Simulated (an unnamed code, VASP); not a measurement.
**One calculation of ZnSnN2, two programs**

```
Zn Sn N
1.0
     4.05232    0.00000    0.00000
    -2.02616    3.50942    0.00000
     0.00000    0.00000    4.79445
Zn Sn N
1 1 2
Direct
  0.00000 0.00000 0.00000
  0.66667 0.33333 0.00000
  0.00000 0.00000 0.63770
  0.00000 0.00000 0.36230
```

Alike in both runs: task relaxation of cell and atoms; functional PBE; k mesh 6 × 6 × 4; occupations gaussian, width 0.1 eV; no spin polarisation.

|  | VASP | unnamed code |
| --- | --- | --- |
| version | VASP 6.6.1 | unnamed code |
| potentials or method | VASP PAW PBE potentials, release 64 (Zn, Sn_d, N_h) | scalar-relativistic, plane waves, PAW |
| plane-wave cutoff (eV) | 1330 | 420 |
| valence electrons in the cell | 36 | 36 |

The unnamed code gave:

- gap on the k mesh at the Fermi level, each at its own relaxed structure (eV): none
- relaxed volume (Å³/atom): 40.77
- relaxed length of the cell vector where the two differ most in proportion (Å): 9.088

Task: Which values does VASP return?

Result: gap on the k mesh at the Fermi level, each at its own relaxed structure (eV): none; relaxed volume (Å³/atom): 33.39; relaxed length of the cell vector where the two differ most in proportion (Å): 7.400.

A gap of «none» marks a metal or a gap that the smearing closes. One of these differences is far larger than is usual between the two programs; its cause wasn't traced.

Noted on VASP's run: the volume moved by over 15 %.

Cost of the runs:

- unnamed code: 202 s of wall time on 1 thread of an Intel Xeon at 2.7 GHz, started by `dft run input.yaml --threads 1 --pin off --max-ram 2560MiB --backend cpu --events-out ev --progress --plain --runs-dir out`.

Each time is that of a single run on a shared host, so it is rough. The unnamed code's time covers its whole relaxation, of 32 steps. The unnamed code was a development build.
